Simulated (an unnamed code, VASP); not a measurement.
# One calculation of W9Se19, two programs

```xyz
28
Lattice="9.9600 0.0000 0.0000 -4.9800 8.6256 0.0000 0.0000 0.0000 16.1500" Properties=species:S:1:pos:R:3 pbc="T T T"
W     0.0348   -0.0465    2.5505
W    -1.5557    2.8096    2.5504
W    -3.2665    5.7727    2.5531
W     3.3917   -0.0468    2.5510
W     1.7130    2.8605    2.5506
W     0.0360    5.7058    2.5607
W     6.6926   -0.0168    2.5601
W     4.9827    2.8099    2.5525
W     3.3890    5.7053    2.5610
Se    1.7129    0.9228    4.2056
Se    1.7134    0.9225    0.8943
Se    0.0577    3.7916    4.2332
Se    0.0610    3.8042    0.8735
Se   -1.6097    6.6809    4.2351
Se   -1.5990    6.6761    0.8741
Se    5.0252    0.9210    4.2345
Se    5.0341    0.9136    0.8739
Se    3.3676    3.7917    4.2342
Se    3.3658    3.8038    0.8747
Se    1.7123    6.6736    4.2176
Se    1.7129    6.6728    0.9053
Se    8.3610    0.9211    4.2330
Se    8.3518    0.9125    0.8732
Se    6.6953    3.7957    4.1330
Se    6.6928    3.7979    0.9379
Se    5.0355    6.6810    4.2346
Se    5.0246    6.6756    0.8748
Se   -3.2474    3.7797    6.4126
```

Alike in both runs: functional PBE; k mesh 1 × 1 × 1; occupations gaussian, width 0.05 eV; no spin polarisation.

The unnamed code relaxed the structure, and its values are those at the end. VASP's run is a single point on that final structure, the one shown.

```csv
,VASP,unnamed code
version,VASP 6.6.1,unnamed code
potentials or method,"VASP PAW PBE potentials, release 64 (W_sv, Se), cutoff 400 eV","scalar-relativistic, plane waves, PAW"
valence electrons in the cell,240,430
```

|  | VASP | unnamed code | unnamed code less VASP |
| --- | --- | --- | --- |
| rms of the force components (eV/Å) | 0.021 | 0.003 | -0.0181 |

VASP's potentials hold 240 valence electrons a cell and the unnamed code's 430, so a difference there can come from the potentials and not from the codes.

Neither program's run includes spin-orbit coupling.

Run times:

|  | unnamed code | VASP |
| --- | --- | --- |
| wall time | 86 s | not given |
| run on | 4 threads | 1 core |
| processor | Intel Xeon Platinum 8259CL (Skylake/Cascade Lake) | Intel Xeon 6975P-C (Granite Rapids) |
| launch command | `dft run input.yaml --threads 4 --pin off --max-ram 10240MiB --backend cpu --events-out ev --progress --plain --runs-dir out` | `mpirun -np 1 vasp_gam > vasp.out` |

Each run was timed once on a shared host, so it is rough. The unnamed code's time covers its whole relaxation, of 13 steps. The unnamed code was a development build. These times show the scale of the cost.
